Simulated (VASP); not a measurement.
Wanted: the native input for a VASP 6.6.1 run.

```yaml
Task: single point
Functional: PBE
Potentials_or_basis: VASP PAW PBE potentials, release 64 (Mn_pv)
Cutoff: 400 eV
k_mesh: 5 × 5 × 1
Occupations: fermi-dirac, width 0.03 eV
Spin: no spin polarisation
Dipole_correction: no
Further_INCAR_settings: ALGO = Normal; EDIFF = 1e-06; NBANDS = 26; NELMDL = -8
```

The structure of Mn lies in POSCAR:

```
Mn
1.0
    2.5500000000      0.0000000000      0.0000000000
   -1.2750000000      2.2083650000      0.0000000000
    0.0000000000      0.0000000000     17.1641330000
Mn
3
Direct
    0.9964630000      0.9965560000      0.3794770000
    0.3264520000      0.6662370000      0.4973710000
    0.6699700000      0.3339420000      0.6228840000
```

One way to write it, as run:

INCAR

```
SYSTEM = Mn
ALGO     = Normal         ! electronic algorithm
EDIFF    = 1E-6           ! SCF threshold, eV
ENCUT    = 400            ! plane-wave cutoff, eV
GGA      = PE             ! functional
GGA_COMPAT= .FALSE.      
ISIF     = 2              ! what is computed and relaxed
ISMEAR   = -1             ! smearing method
LASPH    = .TRUE.         ! aspherical terms in the spheres
LCHARG   = .FALSE.        ! write CHGCAR
LREAL    = .FALSE.        ! projectors in reciprocal space
LWAVE    = .FALSE.        ! write WAVECAR
NBANDS   = 26             ! bands
NELM     = 120            ! most SCF steps
NELMDL   = -8           
PREC     = Accurate       ! precision mode
SIGMA    = 0.03           ! smearing width, eV
```

KPOINTS

```
k-points
0
G
  5 5 1
  0 0 0
```

Potentials or basis: VASP PAW PBE potentials, release 64 (Mn_pv).

Run with:

```sh
$ cat potpaw_PBE.64/Mn_pv/POTCAR > POTCAR
$ mpirun -np 1 vasp_std > vasp.out
```

It gave:

The largest force is 1.340 eV/Å.

Caveat: the k points lie up to 0.57 Å⁻¹ apart; the run has no spin polarisation.

Run time: 42 s on 1 thread of Intel Xeon 6975P-C (shared host), peak memory 0.18 GiB.
